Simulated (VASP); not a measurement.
Input of a VASP 6.6.1 run:

File POSCAR:

```
Te
1.0
    3.1016734159      0.0000000000      0.0000000000
    0.0000000000      3.1016734159      0.0000000000
    0.0000000000      0.0000000000      3.1016734159
Te
1
Direct
    0.0000000000      0.0000000000      0.0000000000
```

Contents of INCAR.step1:

```
PREC = Accurate ; ENCUT = 520
ISMEAR = -1 ; SIGMA = 0.1
LREAL = F ; LASPH = T
NELM = 100 ; NBANDS = 9
GGA = PE ; ALGO = Normal
EDIFF = 1E-4 ; LWAVE = T
LCHARG = F
```

Contents of INCAR.step2:

```
PREC = Accurate ; ENCUT = 520
EDIFF = 1E-6 ; ISMEAR = -1
SIGMA = 0.1 ; LREAL = F
LASPH = T ; NELM = 100
ALGO = Normal ; ISIF = 2
LWAVE = F ; LCHARG = F
METAGGA = R2SCAN ; LMIXTAU = T
NBANDS = 9 ; ISTART = 1
```

KPOINTS

```
Automatic mesh
0
Gamma
  11 11 11
```

Potentials or basis: VASP PAW PBE potentials, release 64 (Te).

The run is started by

```sh
$ cat potpaw_PBE.64/Te/POTCAR > POTCAR
$ cp INCAR.step1 INCAR
$ mpirun -np 1 vasp_std > vasp.out
$ cp INCAR.step2 INCAR
$ mpirun -np 1 vasp_std > vasp.out
```

**Question.** Estimate the band gap on the k mesh.

**Answer.** Zero (bands 3 and 4 overlap by 6.40 eV).

**Question.** Predict the pressure.

**Answer.** 5.5 GPa.

Caveat: the cell stands under pressure; the PAW data sets were made with another functional, which shifts forces and pressure a little; spin-orbit coupling is left out, which moves the levels of the heavy elements.

Run time: the r2SCAN single point behind this took 30 s (wall time) on one MPI rank of AMD EPYC 7R13 (Zen 3). The host was shared, so the time is rough.
